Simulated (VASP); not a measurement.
# Li32F33 (a cell with a defect) in VASP: further runs, part 3 of 4

VASP 6.6.1. Earlier steps stand in the parts before.

## 4. Relaxation of the atoms, PBEsol

Contents of INCAR:

```
ALGO     = Normal         # electronic algorithm
EDIFF    = 1E-7           # SCF threshold, eV
EDIFFG   = -0.03          # ionic threshold
ENCUT    = 650            # plane-wave cutoff, eV
GGA      = PS             # functional
GGA_COMPAT= False        
IBRION   = 2              # ionic algorithm
ISIF     = 2              # what is computed and relaxed
ISMEAR   = -1             # smearing method
ISYM     = -1           
KPAR     = 1            
LASPH    = True           # aspherical terms in the spheres
LCHARG   = False          # write CHGCAR
LREAL    = Auto         
LWAVE    = False          # write WAVECAR
NELECT   = 328.0        
NELM     = 120            # most SCF steps
NELMIN   = 4            
NSW      = 100            # ionic steps
PREC     = Accurate       # precision mode
SIGMA    = 0.05           # smearing width, eV
```

Contents of KPOINTS:

```
explicit points
1
Reciprocal
  0.25000000   0.25000000   0.25000000 1
```

Contents of POSCAR:

```
Li32F33
1.0
    8.0151850000      0.0000000000      0.0000000000
    0.0000000000      8.0151850000      0.0000000000
    0.0000000000      0.0000000000      8.0151850000
F Li
33 32
Direct
    0.2534640000      0.9999850000      0.0008760000
    0.2511730000      0.0025720000      0.5015580000
    0.2504730000      0.5024660000      0.9979780000
    0.1874670000      0.4468490000      0.5020180000
    0.7502080000      0.0012390000      0.0055200000
    0.7471080000      0.0006580000      0.4996370000
    0.7496700000      0.4987410000      0.0054500000
    0.7511260000      0.4976720000      0.4998690000
    0.0009120000      0.2492230000      0.0040840000
    0.0029870000      0.2517410000      0.5028460000
    0.9982270000      0.7468190000      0.9993500000
    0.9992050000      0.7500370000      0.5013460000
    0.4990850000      0.2529230000      0.0009740000
    0.5036810000      0.2504280000      0.4996120000
    0.4962550000      0.7510060000      0.9988080000
    0.4969260000      0.7513910000      0.4994890000
    0.9972860000      0.9970900000      0.2482840000
    0.9998240000      0.0019390000      0.7509440000
    0.9958210000      0.5014930000      0.2492260000
    0.0014560000      0.5008450000      0.7489920000
    0.4944580000      0.9981260000      0.2546820000
    0.4989310000      0.9969900000      0.7490800000
    0.5013460000      0.5042490000      0.2513160000
    0.5054160000      0.5040790000      0.7514510000
    0.2530120000      0.2499460000      0.2493520000
    0.2521810000      0.2532620000      0.7475870000
    0.2505330000      0.7484760000      0.2501960000
    0.2470130000      0.7486690000      0.7507630000
    0.7529530000      0.2474080000      0.2464630000
    0.7469640000      0.2495800000      0.7516460000
    0.7475370000      0.7480950000      0.2509220000
    0.7482730000      0.7488790000      0.7477530000
    0.3106650000      0.5569100000      0.5007870000
    0.0054210000      0.0014580000      0.0030870000
    0.9941060000      0.0004200000      0.5015760000
    0.0032210000      0.4981900000      0.9982210000
    0.9984510000      0.4985290000      0.4986300000
    0.4988280000      0.0018270000      0.0035150000
    0.5010610000      0.0035150000      0.4993480000
    0.4993040000      0.5004310000      0.9999610000
    0.5017710000      0.5052970000      0.4986680000
    0.2469070000      0.2515460000      0.0020950000
    0.2499560000      0.2468810000      0.4975690000
    0.2516730000      0.7506580000      0.0009500000
    0.2488470000      0.7495350000      0.5009210000
    0.7480750000      0.2492070000      0.9971170000
    0.7494580000      0.2462710000      0.5013400000
    0.7512300000      0.7528770000      0.9969940000
    0.7519190000      0.7484100000      0.5019620000
    0.2495950000      0.9999910000      0.2513480000
    0.2465150000      0.0008150000      0.7486140000
    0.2491160000      0.4942690000      0.2447860000
    0.2481550000      0.5032530000      0.7530700000
    0.7504880000      0.0006490000      0.2542360000
    0.7511100000      0.9978080000      0.7480190000
    0.7466610000      0.5036960000      0.2525830000
    0.7500160000      0.4979260000      0.7494780000
    0.9984840000      0.2479120000      0.2515400000
    0.9981010000      0.2520460000      0.7514020000
    0.0005950000      0.7520090000      0.2520630000
    0.9986870000      0.7519850000      0.7515590000
    0.4979550000      0.2506680000      0.2471730000
    0.4970290000      0.2489610000      0.7495030000
    0.4989170000      0.7516990000      0.2514190000
    0.5022790000      0.7520580000      0.7491180000
```

Potentials or basis: VASP PAW PBE potentials, release 64 (F, Li_sv).

Launch:

```bash
> cat potpaw_PBE.64/F/POTCAR potpaw_PBE.64/Li_sv/POTCAR > POTCAR
> mpirun -np 4 vasp_std > vasp.out
```

OUTCAR:

```text
EDIFF = 1E-7
   EDIFFG = -0.03
   ENCUT = 650
   GGA = PS
   IBRION = 2
   ISIF = 2
   ISMEAR = -1
   ISYM = -1
   LASPH = True
   LREAL = Auto
   NELECT = 328.0
   NELM = 120
   NELMIN = 4
   NSW = 100
   PREC = Accurate

 ion  position               nearest neighbor table
   1  0.253  1.000  0.001-  38 1.97  34 1.99  44 2.00  50 2.01  42 2.02  51 2.02
   2  0.251  0.003  0.502-  43 1.96  51 1.98  39 2.00  50 2.01  45 2.03  35 2.06
   3  0.250  0.502  0.998-  53 1.96  52 1.98  36 1.98  44 1.99  40 1.99  42 2.01
   4  0.187  0.447  0.502-  33 1.32  37 1.57  43 1.68  53 2.12  52 2.15
   5  0.750  0.001  0.006-  46 1.99  48 1.99  54 1.99  38 2.01  34 2.05  55 2.06
   6  0.747  0.001  0.500-  54 1.97  47 1.97  39 1.97  35 1.98  55 1.99  49 2.02
   7  0.750  0.499  0.005-  56 1.98  46 2.00  40 2.01  36 2.03  48 2.04  57 2.05
   8  0.751  0.498  0.500-  37 1.98  56 1.98  41 2.00  57 2.00  49 2.01  47 2.02
   9  0.001  0.249  0.004-  42 1.97  58 1.98  34 1.99  36 2.00  59 2.03  46 2.03
  10  0.003  0.252  0.503-  37 1.98  43 1.98  59 1.99  58 2.01  35 2.02  47 2.03
[... 20 lines left out ...]
  31  0.748  0.748  0.251-  56 1.96  64 1.99  49 2.01  54 2.02  60 2.03  48 2.04
  32  0.748  0.749  0.748-  49 1.97  65 1.97  55 2.00  48 2.00  61 2.01  57 2.01
  33  0.311  0.557  0.501-   4 1.32  41 1.59  45 1.62  53 2.13  52 2.17
  34  0.005  0.001  0.003-  17 1.97   9 1.99   1 1.99  18 2.02  11 2.04   5 2.05
  35  0.994  0.000  0.502-   6 1.98  18 2.00  12 2.01  10 2.02  17 2.03   2 2.06
  36  0.003  0.498  0.998-   3 1.98  11 1.99   9 2.00  20 2.00  19 2.01   7 2.03
  37  0.998  0.499  0.499-   4 1.57  10 1.98   8 1.98  19 2.00  20 2.01  12 2.02
  38  0.499  0.002  0.004-   1 1.97  15 2.01  13 2.01  21 2.01   5 2.01  22 2.04
  39  0.501  0.004  0.499-  21 1.96   6 1.97  14 1.98  22 2.00   2 2.00  16 2.02
[... 10 lines left out ...]
  50  0.250  1.000  0.251-  21 1.96  25 2.00   2 2.01   1 2.01  27 2.02  17 2.02
  51  0.247  0.001  0.749-  18 1.98   2 1.98  28 2.02   1 2.02  22 2.02  26 2.02
  52  0.249  0.494  0.245-  25 1.96   3 1.98  23 2.02  19 2.03  27 2.04   4 2.15  33 2.17
  53  0.248  0.503  0.753-   3 1.96  28 1.97  20 1.98  26 2.00  24 2.06   4 2.12  33 2.13
  54  0.750  0.001  0.254-   6 1.97  29 1.98  17 1.98   5 1.99  31 2.02  21 2.05
  55  0.751  0.998  0.748-   6 1.99  18 1.99  32 2.00  30 2.02  22 2.02   5 2.06
  56  0.747  0.504  0.253-  31 1.96  23 1.97   7 1.98   8 1.98  19 2.00  29 2.06
  57  0.750  0.498  0.749-  24 1.96  30 1.99   8 2.00  32 2.01  20 2.02   7 2.05
  58  0.998  0.248  0.252-  29 1.97   9 1.98  17 2.01  10 2.01  19 2.03  25 2.04
  59  0.998  0.252  0.751-  10 1.99  20 1.99  18 2.00  30 2.01   9 2.03  26 2.04
  60  0.001  0.752  0.252-  17 1.96  12 2.00  27 2.00  19 2.01  11 2.03  31 2.03
  61  0.999  0.752  0.752-  11 1.99  28 1.99  18 2.00  12 2.01  32 2.01  20 2.01
  62  0.498  0.251  0.247-  25 1.96  13 1.97  14 2.02  21 2.03  23 2.03  29 2.04
  63  0.497  0.249  0.750-  26 1.96  30 2.00  14 2.00  13 2.02  22 2.02  24 2.05
  64  0.499  0.752  0.251-  21 1.98  23 1.98  16 1.99  27 1.99  31 1.99  15 2.02
  65  0.502  0.752  0.749-  22 1.96  32 1.97  24 1.99  16 2.00  15 2.00  28 2.05

IMPORTANT INFORMATION: All symmetrisations will be switched off!
NOSYMM: (Re-)initialisation of all symmetry stuff for point group C_1.

----------------------------------------------------------------------------------------

                                     Primitive cell

  volume of cell :     514.9211

  direct lattice vectors                    reciprocal lattice vectors
     8.015185000  0.000000000  0.000000000     0.124763184  0.000000000  0.000000000
     0.000000000  8.015185000  0.000000000     0.000000000  0.124763184  0.000000000
     0.000000000  0.000000000  8.015185000     0.000000000  0.000000000  0.124763184

  length of vectors
     8.015185000  8.015185000  8.015185000     0.124763184  0.124763184  0.124763184

  position of ions in fractional coordinates (direct lattice)
     0.253464000  0.999985000  0.000876000
[... 16 lines left out ...]
   IMIX   =      4    mixing-type and parameters
     AMIX     =   0.40;   BMIX     =  1.00
     AMIX_MAG =   1.60;   BMIX_MAG =  1.00
  volume/ion in A,a.u.               =       7.92        53.46
  Fermi-wavevector in a.u.,A,eV,Ry     =   1.408594  2.661857 26.995831  1.984138
  Thomas-Fermi vector in A             =   2.530736
   LORBIT       =      0    0 simple, 1 ext, 2 COOP (PROOUT), +10 PAW based schemes
   GGA     = PS    functional components
   LHFCALC =     F    Hartree Fock is set to
   AEXX    =    0.0000 exact exchange contribution
   IVDW    =     0    specifies the selected vdW correction
   LEPSILON=     F    determine dielectric tensor
   LRPA    =     F    only Hartree local field effects (RPA)
 conjugate gradient relaxation of ions
 non-spin polarized calculation
  energy-cutoff  :      650.00
  volume of cell :      514.92
 maximum number of plane-waves:     19339
 NGX is ok and might be reduce to    70

--------------------------------------- Ionic step        1  -------------------------------------------

 number of electron     328.0000030 magnetization

 Free energy of the ion-electron system (eV)
  ---------------------------------------------------
  ext. energy  EPLUGINS =         0.00000000
  ---------------------------------------------------
  free energy    TOTEN  =      -302.37188622 eV

  energy without entropy =     -302.35039415  energy(sigma->0) =     -302.36114019

------------------------ aborting loop because EDIFF is reached ----------------------------------------

  FORCE on cell =-STRESS in cart. coord.  units (eV):
  Direction    XX          YY          ZZ          XY          YZ          ZX
  --------------------------------------------------------------------------------------
  -------------------------------------------------------------------------------------
  Total       49.6145832     41.8532764     10.9393052     27.7090620     -0.3630115     -0.3898666
  in kB      154.3758199    130.2265070     34.0376578     86.2167710     -1.1295106     -1.2130702
  external PRESSURE =     106.2133282 kB  Pullay stress =       0.0000000 kB
[... 278 lines left out ...]
  FREE ENERGIE OF THE ION-ELECTRON SYSTEM (eV)
  ---------------------------------------------------
  free  energy   TOTEN  =      -306.9640601037 eV

  energy  without entropy=     -306.9640438723  energy(sigma->0) =     -306.96405199

[... ionic steps 4 to 25 ...]

--------------------------------------- Ionic step       26  -------------------------------------------

 number of electron     328.0000019 magnetization

------------------------ aborting loop because EDIFF is reached ----------------------------------------
[... 193 lines left out ...]
--------------------------------------- Ionic step       28  -------------------------------------------

 number of electron     328.0000022 magnetization

 Free energy of the ion-electron system (eV)
  ---------------------------------------------------
  ext. energy  EPLUGINS =         0.00000000
  ---------------------------------------------------
  free energy    TOTEN  =      -314.08842712 eV

  energy without entropy =     -314.08842712  energy(sigma->0) =     -314.08842712

 E-fermi :   2.7220     XC(G=0): -10.3885

 val. band max:        1.3506757657   @ k =   0.2500   0.2500   0.2500
 cond. band min:       8.5903256499   @ k =   0.2500   0.2500   0.2500
 fundamental gap:      7.2396498842
 Fermi energy:         2.7220211258

 k-point     1 :       0.2500    0.2500    0.2500
  band No.  band energies     occupation
      1     -41.1966      2.00000
      2     -41.1902      2.00000
      3     -41.1622      2.00000
      4     -41.1599      2.00000
      5     -41.1517      2.00000
      6     -41.1485      2.00000
[... 168 lines left out ...]
    175      10.7150      0.00000
    176      10.7355      0.00000
 [bands above 176 left out]

------------------------ aborting loop because EDIFF is reached ----------------------------------------

  FORCE on cell =-STRESS in cart. coord.  units (eV):
  Direction    XX          YY          ZZ          XY          YZ          ZX
  --------------------------------------------------------------------------------------
  -------------------------------------------------------------------------------------
  Total       21.5579232     21.6960193      9.8941676      3.8547342     -0.1647285     -0.1656997
  in kB       67.0774972     67.5071833     30.7857113     11.9940090     -0.5125529     -0.5155748
  external PRESSURE =      55.1234640 kB  Pullay stress =       0.0000000 kB
[... 80 lines left out ...]
  FREE ENERGIE OF THE ION-ELECTRON SYSTEM (eV)
  ---------------------------------------------------
  free  energy   TOTEN  =      -314.0884271232 eV

  energy  without entropy=     -314.0884271232  energy(sigma->0) =     -314.08842712

 reached required accuracy - stopping structural energy minimisation
```

Run time: 53 min. Hardware: 4 MPI ranks of Intel Xeon Platinum 8488C (Sapphire Rapids), shared host; peak memory 0.33 GiB.

What came out:

- Free energy: -314.0884 eV
- Largest force after relaxing: 0.024 eV/Å

Forces in eV/Å, atoms in the order of the input:
```
F    0.000 -0.001  0.000
F    0.001  0.000  0.001
F   -0.001  0.000 -0.001
F    0.010 -0.006 -0.009
F    0.000  0.000 -0.001
F    0.006  0.006 -0.001
F    0.000  0.002 -0.002
F    0.005  0.000 -0.001
F   -0.001  0.002 -0.003
F   -0.012 -0.005  0.004
F   -0.001  0.000 -0.001
F   -0.001  0.002  0.000
F   -0.001  0.000  0.001
F    0.003 -0.001  0.001
F    0.002 -0.003  0.003
F    0.000 -0.009 -0.002
F    0.001  0.001 -0.002
F    0.000 -0.002  0.003
F   -0.005  0.003 -0.004
F   -0.002  0.001  0.003
F    0.001  0.003 -0.005
F   -0.002  0.001  0.003
F    0.002 -0.002 -0.002
F    0.002 -0.004  0.004
F    0.004 -0.006 -0.005
F    0.002 -0.004  0.002
F   -0.001  0.002 -0.004
F   -0.005  0.005  0.007
F   -0.003  0.002 -0.002
F   -0.004 -0.001  0.003
F    0.003  0.001 -0.005
F    0.004 -0.002  0.002
F    0.008 -0.003  0.006
Li   0.001 -0.005  0.001
Li  -0.001 -0.003 -0.002
Li  -0.003  0.009  0.002
Li   0.006 -0.002  0.005
Li   0.000  0.002 -0.004
Li   0.001  0.005  0.000
Li   0.000 -0.008  0.000
Li  -0.021  0.010  0.005
Li   0.008  0.002 -0.001
Li   0.001  0.008  0.004
Li  -0.007 -0.004 -0.002
Li  -0.003 -0.004  0.001
Li  -0.004  0.002  0.002
Li  -0.002  0.001 -0.002
Li   0.004 -0.002 -0.002
Li   0.003 -0.002 -0.002
Li   0.000  0.000  0.001
Li   0.001 -0.001 -0.004
Li   0.004  0.007  0.004
Li  -0.004 -0.004  0.001
Li   0.002  0.004 -0.006
Li  -0.003 -0.004  0.003
Li   0.001  0.002  0.002
Li  -0.001  0.001 -0.001
Li   0.007  0.009  0.004
Li  -0.002 -0.004  0.007
Li  -0.002 -0.002  0.003
Li   0.001  0.000 -0.006
Li  -0.001  0.001  0.004
Li   0.000  0.000 -0.003
Li   0.004  0.002 -0.006
Li  -0.006 -0.005 -0.002
```

Final structure:
```xyz
65
Lattice="8.0152 0.0000 0.0000 0.0000 8.0152 0.0000 0.0000 0.0000 8.0152" Properties=species:S:1:pos:R:3 pbc="T T T"
F     2.0008    0.0031    0.0040
F     2.0001    0.0027    4.0113
F     2.0013    4.0103    0.0069
F     1.2473    3.2642    3.9853
F     6.0084    0.0023    0.0037
F     6.0086    0.0028    4.0124
F     6.0089    4.0095    0.0035
F     6.0077    4.0099    4.0114
F     8.0114    2.0040    0.0027
F     7.7064    1.6940    4.0162
F     8.0045    6.0227    0.0037
F     8.0049    6.0230    4.0112
F     4.0128    1.9975    0.0033
F     4.0107    1.9974    4.0105
F     4.0054    6.0164    0.0067
F     4.3125    6.3284    4.0019
F     8.0108    7.9903    1.9803
F     8.0103    7.9917    6.0439
F     7.9445    4.0460    1.9596
F     7.9543    4.0416    6.0520
F     4.0065    0.0292    1.9784
F     4.0056    0.0286    6.0412
F     4.0632    3.9787    1.9704
F     4.0724    3.9742    6.0632
F     2.0364    1.9404    1.9617
F     2.0322    1.9498    6.0507
F     1.9694    6.0715    1.9721
F     1.9647    6.0797    6.0619
F     5.9818    2.0038    1.9823
F     5.9831    2.0033    6.0422
F     6.0347    6.0167    1.9797
F     6.0342    6.0160    6.0400
F     2.7551    4.7595    4.0385
Li    8.0147    0.0298    0.0044
Li    7.9502    7.9549    4.0139
Li    0.0558    3.9866    0.0031
Li    7.8024    4.1233    4.0083
Li    4.0012    7.9891    0.0030
Li    4.0673    0.0657    4.0116
Li    3.9476    4.0333    0.0035
Li    4.2142    3.8962    4.0044
Li    1.9805    2.0642    0.0042
Li    2.1021    1.7982    4.0089
Li    2.0216    5.9573    0.0045
Li    1.8969    6.2227    4.0089
Li    6.0341    2.0079    0.0038
Li    5.9496    1.9403    4.0128
Li    5.9827    6.0114    0.0024
Li    6.0673    6.0807    4.0118
Li    2.0008    0.0023    1.9340
Li    2.0008    0.0034    6.0893
Li    2.0044    4.0143    2.3855
Li    1.9966    4.0056    5.6322
Li    6.0079    0.0015    2.0053
Li    6.0084    0.0025    6.0180
Li    6.0080    4.0101    1.9324
Li    6.0094    4.0093    6.0879
Li    0.0253    2.0332    2.1428
Li    0.0210    2.0294    5.8849
Li    8.0144    6.0104    1.9292
Li    0.0016    6.0112    6.0938
Li    4.0004    2.0070    1.9288
Li    4.0019    2.0111    6.0923
Li    3.9816    5.9929    2.1340
Li    3.9733    5.9828    5.8735
```

Caveat: the cell carries a net charge on a neutralising background, which shifts energy and pressure; the cell is charged against a uniform background, so pressure and absolute levels hang on convention; the PAW data sets were made with another functional, which shifts forces and pressure a little.

(Part 3 of 4 ends here.)
